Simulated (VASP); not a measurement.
Input of a VASP 6.6.1 run:

The input INCAR:

```
ALGO     = Normal         # electronic algorithm
EDIFF    = 1E-6           # SCF threshold, eV
EDIFFG   = -0.04          # ionic threshold
ENCUT    = 600            # plane-wave cutoff, eV
GGA      = PE             # functional
IBRION   = 2              # ionic algorithm
ISIF     = 3              # what is computed and relaxed
ISMEAR   = 0              # smearing method
LASPH    = T              # aspherical terms in the spheres
LCHARG   = F              # write CHGCAR
LREAL    = F              # projectors in reciprocal space
LWAVE    = F              # write WAVECAR
NELM     = 60             # most SCF steps
NSW      = 90             # ionic steps
PREC     = Accurate       # precision mode
SIGMA    = 0.1            # smearing width, eV
```

Contents of KPOINTS:

```
k-points
0
Gamma
  4 4 4
```

Contents of POSCAR:

```
InP
1.0
    3.0946907200     -3.2610453800      0.0000000000
    3.0946907200      3.2610453800      0.0000000000
    0.0000000000      0.0000000000      5.0611157600
In P
2 2
Direct
    0.7452827700      0.7452827700      0.5000000000
    0.2547172300      0.2547172300      0.5000000000
    0.2028444800      0.2028444800      0.0000000000
    0.7971555200      0.7971555200      0.0000000000
```

Potentials or basis: VASP PAW PBE potentials, release 64 (In_d, P).

Command:

```bash
$ cat potpaw_PBE.64/In_d/POTCAR potpaw_PBE.64/P/POTCAR > POTCAR
$ mpirun -np 1 vasp_std > vasp.out
```

Question: Predict the relaxed volume.

Answer: 24.43 Å³/atom.

Question: Estimate the space group after relaxing (to 0.1 Å).

Answer: Cmmm (No. 65).

Step by step:
```tsv
step	energy change (eV)	largest force (eV/Å)	pressure (GPa)	volume (Å³)
1	0.0000	1.9601	-0.92	102.15
2	-0.8583	0.9622	-1.17	99.37
3	-0.8779	0.5992	-0.36	98.89
4	-0.8237	0.7224	1.93	97.87
5	-0.8788	0.4795	-0.13	98.77
6	-1.0234	0.1038	0.11	98.14
7	-1.0750	0.7638	1.18	96.99
8	-0.9820	0.9939	-1.63	99.78
9	-1.0936	0.1148	0.13	97.77
10	-1.0936	0.1364	0.16	97.74
11	-1.0987	0.0504	-0.09	97.91
12	-1.0987	0.0496	-0.09	97.91
13	-1.0990	0.0341	-0.01	97.70
```

Cost: the PBE cell relaxation behind this (4 atoms in its input) took 9.9 min (wall time) on one MPI rank of virtual AMD Turin. The host was shared with other jobs.
